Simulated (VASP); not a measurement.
## MnO: single point with r2SCAN+U

MnO:

```
CELL_PARAMETERS angstrom
0.00000 2.22200 2.22200
2.22200 0.00000 2.22200
2.22200 2.22200 0.00000
ATOMIC_POSITIONS crystal
Mn 0.00000 0.00000 0.00000
O 0.50000 0.50000 0.50000
```

```
Program                : VASP 6.6.1
Task                   : single point
Functional             : r2SCAN
Potentials or basis    : VASP PAW PBE potentials, release 64 (Mn_sv, O)
Cutoff                 : 770 eV
k mesh                 : 7 × 7 × 7
Occupations            : gaussian, width 0.05 eV
Spin                   : collinear spin, ferromagnetic start
Starting moments       : [4.71, 0.26] μB
Hubbard terms          : Mn d U = 2.0 eV, J = 0.9 eV
Dipole correction      : no
LDAUTYPE               : 1
Hund's J               : 0.9
Further INCAR settings : ALGO = Normal; EDIFF = 1e-06; NBANDS = 22
```

The pressure is 0.8 GPa and the band gap on the k mesh is 0.29 eV (least direct gap 3.03 eV). The net moment is 5.00 μB per cell, the site moments are Mn +4.44; O +0.21 μB and the valence electrons inside the program's atomic spheres are Mn 12.85; O 5.04.

Levels at points of the mesh, in eV from the valence-band top:
Spin up:
```
           k point  band 10  band 11  band 12  band 13  band 14  band 15  band 16  band 17
(0.00, 0.00, 0.00)    -3.43    -3.43    -3.15    -3.15     0.29    15.11    17.18    17.18
```
Spin down:
```
           k point  band 4  band 5  band 6  band 7  band 8  band 9  band 10  band 11  band 12  band 13
(0.00, 0.00, 0.00)  -45.76  -20.36   -2.91   -2.91   -2.91    2.05     2.74     2.74     2.74     3.46
```

Eigenvalues of the final occupation matrices:
```csv
site,spin,trace,eigenvalues
site 1 d,1,4.58,0.90 0.90 0.90 0.94 0.94
site 1 d,2,0.16,0.01 0.01 0.01 0.06 0.06
```

It took 3.6 min on 1 thread of AMD EPYC 7R43 64-Core Processor (Zen 3), on a shared host, peak memory 0.16 GiB.

Caveat: the PAW data sets were made with another functional, which shifts forces and pressure a little; an odd mesh through Γ misses points on the zone boundary, where band edges can lie; a cell with one magnetic atom can't hold antiferromagnetic order, which such compounds often take.
